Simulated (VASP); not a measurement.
CdTe (e600): relaxation of the atoms with PBEsol

Crystal: CdTe (e600).

```
Cd Te
1.0
     0.05560    3.25220    3.25220
     3.25220    0.05560    3.25220
     3.25220    3.25220    0.05560
Cd Te
1 1
Direct
  0.00163 0.00163 0.00163
  0.24837 0.24837 0.24837
```

This cell differs from its parent crystal: strained cell.

| Item | Value |
| --- | --- |
| Program | VASP 6.6.1 |
| Task | relaxation of the atoms |
| Functional | PBEsol |
| Potentials or basis | VASP PAW PBE potentials, release 64 (Cd, Te) |
| Cutoff | 450 eV |
| k mesh | 6 × 6 × 6 |
| Occupations | gaussian, width 0.02 eV |
| Spin | no spin polarisation |
| Dipole correction | no |
| Further INCAR settings | ALGO = Normal; EDIFF = 1e-07; IBRION = 2; EDIFFG = -0.002; NSW = 60 |

```yaml
Energy_gained_by_relaxing: 0.0 meV/atom
Ionic_steps: 3
Pressure_after_relaxing: 0.9 GPa
Band_gap_on_the_k_mesh: 0.65 eV, direct
```

Stress tensor (GPa, compression positive):
```
 0.91 -0.35 -0.35
-0.35  0.91 -0.35
-0.35 -0.35  0.91
```

Final structure:
```
Cd Te
1.0
     0.05560    3.25220    3.25220
     3.25220    0.05560    3.25220
     3.25220    3.25220    0.05560
Cd Te
1 1
Direct
  0.00177 0.00177 0.00177
  0.24823 0.24823 0.24823
```

Levels at points of the mesh, in eV from the valence-band top:
```csv
k point,band 7,band 8,band 9,band 10,band 11,band 12
"(0.00, 0.00, 0.00)",-0.15,0.00,0.00,0.65,4.34,4.57
"(0.50, 0.00, 0.00)",-4.59,-0.94,-0.82,1.63,5.03,5.05
"(0.50, 0.50, 0.00)",-4.47,-2.06,-1.91,2.33,2.61,8.67
"(0.50, 0.50, 0.50)",-4.67,-0.78,-0.78,1.88,5.19,5.19
```

It took 55 s on 1 thread of Intel Xeon 8259CL, on a shared host, peak memory 0.19 GiB.

Caveat: the cell differs from its parent crystal (strained cell); the PAW data sets were made with another functional, which shifts forces and pressure a little; spin-orbit coupling is left out, which moves the levels of the heavy elements.
